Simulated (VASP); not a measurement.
# MgZn2O3 (I4/mmm) in VASP: single point with PBE

Aim: the single point of MgZn2O3 with PBE.

All numbers are computed with VASP 6.6.1; they aren't measurements. Logs are shortened: lines on timing, memory, paths and dates and some standing lists are left out, and cuts for length are marked.

**1. The cell of the first run**

The structure is tetragonal, space group I4/mmm (No. 139). Conventional cell: a = 3.260 Å, b = 3.260 Å, c = 13.832 Å, α = 90.00°, β = 90.00°, γ = 90.00°. Mg (site symmetry 4/mmm) has 6 O at 2.31 Å within 3.0 Å. Within 3.0 Å of Zn (site symmetry 4mm) lie 6 O at 2.31 Å. O (site symmetry 4mm) has 5 Zn at 2.31 Å and 1 Mg at 2.31 Å within 3.0 Å. O (site symmetry 4/mmm) has 4 Mg at 2.31 Å and 2 Zn at 2.31 Å within 3.0 Å.

**2. Single point, PBE**

Contents of INCAR:

```
PREC = Accurate
ENCUT = 520
EDIFF = 1E-6
ISMEAR = 0
SIGMA = 0.1
LREAL = F
LASPH = T
NELM = 60
ALGO = Normal
ISIF = 2
LWAVE = F
LCHARG = T
GGA = PE
LELF = T
LVHAR = T
NBANDS = 31
```

Contents of KPOINTS:

```
Automatic mesh
0
Gamma
  8 8 8
```

Contents of POSCAR:

```
MgZn2O3
1.0
   -1.6300641800      1.6300641800      6.9157766200
    1.6300641800     -1.6300641800      6.9157766200
    1.6300641800      1.6300641800     -6.9157766200
Mg Zn O
1 2 3
Direct
    0.0000000000      0.0000000000      0.0000000000
    0.6666666700      0.6666666700      0.0000000000
    0.3333333300      0.3333333300      0.0000000000
    0.8333333300      0.8333333300      0.0000000000
    0.5000000000      0.5000000000      0.0000000000
    0.1666666700      0.1666666700      0.0000000000
```

Potentials or basis: VASP PAW PBE potentials, release 64 (Mg, Zn, O).

Started as:

```bash
> cat potpaw_PBE.64/Mg/POTCAR potpaw_PBE.64/Zn/POTCAR potpaw_PBE.64/O/POTCAR > POTCAR
> mpirun -np 1 vasp_std > vasp.out
```

OUTCAR:

```text
PREC = Accurate
   ENCUT = 520
   EDIFF = 1E-6
   ISMEAR = 0
   LREAL = F
   LASPH = T
   NELM = 60
   ISIF = 2
   GGA = PE

 ion  position               nearest neighbor table
   1  0.000  0.000  0.000-   5 2.31   5 2.31   5 2.31   5 2.31   6 2.31   4 2.31   2 3.26   3 3.26
                             2 3.26   3 3.26   2 3.26   3 3.26   3 3.26   2 3.26
   2  0.667  0.667  0.000-   4 2.31   6 2.31   6 2.31   6 2.31   6 2.31   5 2.31   1 3.26   1 3.26
                             1 3.26   1 3.26
   3  0.333  0.333  0.000-   6 2.31   4 2.31   4 2.31   4 2.31   4 2.31   5 2.31   1 3.26   1 3.26
                             1 3.26   1 3.26
   4  0.833  0.833  0.000-   2 2.31   3 2.31   3 2.31   3 2.31   3 2.31   1 2.31
   5  0.500  0.500  0.000-   1 2.31   1 2.31   1 2.31   1 2.31   3 2.31   2 2.31
   6  0.167  0.167  0.000-   3 2.31   2 2.31   2 2.31   2 2.31   2 2.31   1 2.31

  LATTYP: Found a body centered tetragonal cell.
 ALAT       =     3.2601283600
 C/A-ratio  =     4.2426406916

  Lattice vectors:

 A1 = (  -1.6300641800,   1.6300641800,   6.9157766200)
 A2 = (   1.6300641800,  -1.6300641800,   6.9157766200)
 A3 = (   1.6300641800,   1.6300641800,  -6.9157766200)

Analysis of symmetry for initial positions (statically):
=====================================================================
 Subroutine PRICEL returns:
 Original cell was already a primitive cell.

 Routine SETGRP: Setting up the symmetry group for a
 body centered tetragonal supercell.

 Subroutine GETGRP returns: Found 16 space group operations
 (whereof 16 operations were pure point group operations)
 out of a pool of 16 trial point group operations.

The static configuration has the point symmetry D_4h.

Analysis of symmetry for dynamics (positions and initial velocities):
=====================================================================
 Subroutine PRICEL returns:
 Original cell was already a primitive cell.

 Routine SETGRP: Setting up the symmetry group for a
 body centered tetragonal supercell.

 Subroutine GETGRP returns: Found 16 space group operations
 (whereof 16 operations were pure point group operations)
 out of a pool of 16 trial point group operations.

The dynamic configuration has the point symmetry D_4h.

 Subroutine INISYM returns: Found 16 space group operations
 (whereof 16 operations are pure point group operations),
 and found     1 'primitive' translations

----------------------------------------------------------------------------------------

                                     Primitive cell

  volume of cell :      73.5039

  direct lattice vectors                    reciprocal lattice vectors
    -1.630064180  1.630064180  6.915776620     0.000000000  0.306736389  0.072298460
     1.630064180 -1.630064180  6.915776620     0.306736389  0.000000000  0.072298460
     1.630064180  1.630064180 -6.915776620     0.306736389  0.306736389  0.000000000

  length of vectors
     7.289868635  7.289868635  7.289868635     0.315141682  0.315141682  0.433790761

  position of ions in fractional coordinates (direct lattice)
     0.000000000  0.000000000  0.000000000
     0.666666670  0.666666670  0.000000000
     0.333333330  0.333333330  0.000000000
     0.833333330  0.833333330  0.000000000
     0.500000000  0.500000000  0.000000000
     0.166666670  0.166666670  0.000000000

  ion indices of the primitive-cell ions
   primitive index   ion index
                 1           1
                 2           2
                 3           3
                 4           4
                 5           5
                 6           6

----------------------------------------------------------------------------------------

 KPOINTS: Automatic mesh

Automatic generation of k-mesh.
 Grid dimensions read from file:
 generate k-points for:    8    8    8

 Generating k-lattice:

  Cartesian coordinates                     Fractional coordinates (reciprocal lattice)
     0.000000000  0.038342049  0.009037308     0.125000000  0.000000000 -0.000000000
     0.038342049  0.000000000  0.009037308     0.000000000  0.125000000 -0.000000000
     0.038342049  0.038342049  0.000000000     0.000000000  0.000000000  0.125000000

  Length of vectors
     0.039392710  0.039392710  0.054223845

  Shift w.r.t. Gamma in fractional coordinates (k-lattice)
     0.000000000  0.000000000  0.000000000

 Subroutine IBZKPT returns following result:
 ===========================================

 Found     59 irreducible k-points:

 Following reciprocal coordinates:
            Coordinates               Weight
  0.000000  0.000000  0.000000      1.000000
  0.125000 -0.000000  0.000000      8.000000
  0.250000 -0.000000  0.000000      8.000000
  0.375000  0.000000  0.000000      8.000000
  0.500000 -0.000000  0.000000      4.000000
  0.125000  0.125000  0.000000      8.000000
[... 16 lines left out ...]
  0.250000  0.125000  0.125000     16.000000
  0.375000  0.125000  0.125000      8.000000
 [... further k-points ...]
   k-points           NKPTS =     59   k-points in BZ     NKDIM =     59   number of bands    NBANDS=     31
   number of dos      NEDOS =    301   number of ions     NIONS =      6
   total plane-waves  NPLWV = 157464
   dimension x,y,z NGX =    54 NGY =   54 NGZ =   54
   dimension x,y,z NGXF=   108 NGYF=  108 NGZF=  108
   ions per type =               1   2   3
   NGX,Y,Z   is equivalent  to a cutoff of  12.31, 12.31, 12.31 a.u.
   NGXF,Y,Z  is equivalent  to a cutoff of  24.63, 24.63, 24.63 a.u.
 SYSTEM =  unknown system
   PREC   = accura    normal or accurate (medium, high low for compatibility)
   ISTART =      0    job   : 0-new  1-cont  2-samecut
   ICHARG =      2    charge: 1-file 2-atom 10-const
   ISPIN  =      1    spin polarized calculation?
   LNONCOLLINEAR =      F non collinear calculations
   LSORBIT =      F    spin-orbit coupling
   LASPH  =      T    aspherical Exc in radial PAW
   ENCUT  =  520.0 eV  38.22 Ry    6.18 a.u.  13.55 13.55 13.55*2*pi/ulx,y,z
   NELM   =     60;   NELMIN=  2; NELMDL= -5     # of ELM steps
   EDIFF  = 0.1E-05   stopping-criterion for ELM
   LREAL  =      F    real-space projection
   EDIFFG = 0.1E-04   stopping-criterion for IOM
   NSW    =      0    number of steps for IOM
   IBRION =     -1    ionic relax: 0-MD 1-quasi-New 2-CG
   NFREE  =      0    steps in history (QN), initial steepest desc. (CG)
   ISIF   =      2    stress and relaxation
   ISYM   =      2    0-nonsym 1-usesym 2-fastsym
   POTIM  = 0.5000    time-step for ionic-motion
   TEBEG  =    0.0;   TEEND  =   0.0 temperature during run
   PSTRESS=    0.0 pullay stress
   NELECT =      44.0000    total number of electrons
   NUPDOWN=      -1.0000    fix difference up-down
   EMIN   =  10.00;   EMAX   =-10.00  energy-range for DOS
   EFERMI =   0.00;   METHOD = LEGACY
   ISMEAR =     0;   SIGMA  =   0.10  broadening in eV -4-tet -1-fermi 0-gaus
   EFERMI_NEDOS =   21; number of points for ismear=-14 and -15
   IALGO  =     38    algorithm
   IMIX   =      4    mixing-type and parameters
     AMIX     =   0.40;   BMIX     =  1.00
     AMIX_MAG =   1.60;   BMIX_MAG =  1.00
  volume/ion in A,a.u.               =      12.25        82.67
  Fermi-wavevector in a.u.,A,eV,Ry     =   1.379714  2.607281 25.900180  1.903610
  Thomas-Fermi vector in A             =   2.504658
   LORBIT       =      0    0 simple, 1 ext, 2 COOP (PROOUT), +10 PAW based schemes
   GGA     = PE    functional components
   LHFCALC =     F    Hartree Fock is set to
   AEXX    =    0.0000 exact exchange contribution
   IVDW    =     0    specifies the selected vdW correction
   LEPSILON=     F    determine dielectric tensor
   LRPA    =     F    only Hartree local field effects (RPA)
 non-spin polarized calculation
 Gauss-broadening in eV      SIGMA  =   0.10
  energy-cutoff  :      520.00
  volume of cell :       73.50
 maximum number of plane-waves:      2008
   NGX = 27   NGY = 27   NGZ = 27

 number of electron      43.9999995 magnetization

 Free energy of the ion-electron system (eV)
  ---------------------------------------------------
  ext. energy  EPLUGINS =         0.00000000
  ---------------------------------------------------
  free energy    TOTEN  =       -28.15480391 eV

  energy without entropy =      -28.15480180  energy(sigma->0) =      -28.15480285

 E-fermi :   1.3670     XC(G=0): -10.6717

 val. band max:        1.0822186841   @ k =   0.5000  -0.0000   0.0000
 cond. band min:       1.5857128719   @ k =   0.0000   0.0000   0.0000
 fundamental gap:      0.5034941878
 Fermi energy:         1.3670004010

 k-point     1 :       0.0000    0.0000    0.0000
  band No.  band energies     occupation
      1     -15.6670      2.00000
      2     -15.0299      2.00000
      3     -14.8988      2.00000
      4      -3.9612      2.00000
      5      -3.7650      2.00000
      6      -3.6554      2.00000
[... 23 lines left out ...]
     30      14.2379      0.00000
     31      14.2379      0.00000

 k-point     2 :       0.1250   -0.0000    0.0000
  band No.  band energies     occupation
      1     -15.5924      2.00000
      2     -15.0149      2.00000
      3     -14.8610      2.00000
      4      -3.9604      2.00000
      5      -3.7809      2.00000
      6      -3.7226      2.00000
[... 23 lines left out ...]
     30      14.0376      0.00000
     31      14.5415      0.00000

 k-point     3 :       0.2500   -0.0000    0.0000
  band No.  band energies     occupation
      1     -15.3924      2.00000
      2     -14.9657      2.00000
      3     -14.7934      2.00000
      4      -4.0311      2.00000
      5      -3.9334      2.00000
      6      -3.8806      2.00000
[... 703 lines left out ...]
     30      11.0962      0.00000
     31      11.7928      0.00000

 k-point    24 :       0.3750    0.1250    0.1250
  band No.  band energies     occupation
      1     -14.8637      2.00000
      2     -14.8541      2.00000
      3     -14.7285      2.00000
      4      -4.0681      2.00000
      5      -3.9888      2.00000
      6      -3.8660      2.00000
[... 23 lines left out ...]
     30      11.1755      0.00000
     31      11.6795      0.00000

 [... further k-points ...]

------------------------ aborting loop because EDIFF is reached ----------------------------------------

  FORCE on cell =-STRESS in cart. coord.  units (eV):
  Direction    XX          YY          ZZ          XY          YZ          ZX
  --------------------------------------------------------------------------------------
  -------------------------------------------------------------------------------------
  Total       -9.5444342     -9.5444342     -9.6339851      0.0000000      0.0000000      0.0000000
  in kB     -208.0417089   -208.0417089   -209.9936674      0.0000000      0.0000000      0.0000000
  external PRESSURE =    -208.6923617 kB  Pullay stress =       0.0000000 kB

 VOLUME and BASIS-vectors are now :
 -----------------------------------------------------------------------------
  energy-cutoff  :      520.00
  volume of cell :       73.50
      direct lattice vectors                 reciprocal lattice vectors
    -1.630064180  1.630064180  6.915776620     0.000000000  0.306736389  0.072298460
     1.630064180 -1.630064180  6.915776620     0.306736389  0.000000000  0.072298460
     1.630064180  1.630064180 -6.915776620     0.306736389  0.306736389  0.000000000

 POSITION                                       TOTAL-FORCE (eV/Angst)
 -----------------------------------------------------------------------------------
      0.00000      0.00000      0.00000        -0.000000     -0.000000      0.000000
      0.00000      0.00000      9.22104        -0.000000     -0.000000      0.161448
      0.00000      0.00000      4.61052         0.000000      0.000000     -0.161448
      0.00000      0.00000     11.52629         0.000000      0.000000      0.098311
      0.00000      0.00000      6.91578        -0.000000     -0.000000      0.000000
      0.00000      0.00000      2.30526        -0.000000     -0.000000     -0.098311
 -----------------------------------------------------------------------------------
    total drift:                                0.000000     -0.000000      0.000000

  FREE ENERGIE OF THE ION-ELECTRON SYSTEM (eV)
  ---------------------------------------------------
  free  energy   TOTEN  =       -28.1548039074 eV

  energy  without entropy=      -28.1548018025  energy(sigma->0) =      -28.15480285
```

Run time: 16 min. Hardware: 1 thread of Intel Xeon 8259CL, shared host; peak memory 0.47 GiB.

Results:

```
Free energy            : -28.1548 eV
Pressure               : -20.9 GPa
Largest force          : 0.161 eV/Å
Band gap on the k mesh : 0.50 eV (least direct gap 1.07 eV)
```

Forces in eV/Å, atoms in the order of the input:
```
Mg   0.000  0.000  0.000
Zn   0.000  0.000  0.161
Zn   0.000  0.000 -0.161
O    0.000  0.000  0.098
O    0.000  0.000  0.000
O    0.000  0.000 -0.098
```

Caveat: the cell stands under tension; semilocal functionals underestimate gaps, and a narrow one can read as zero.
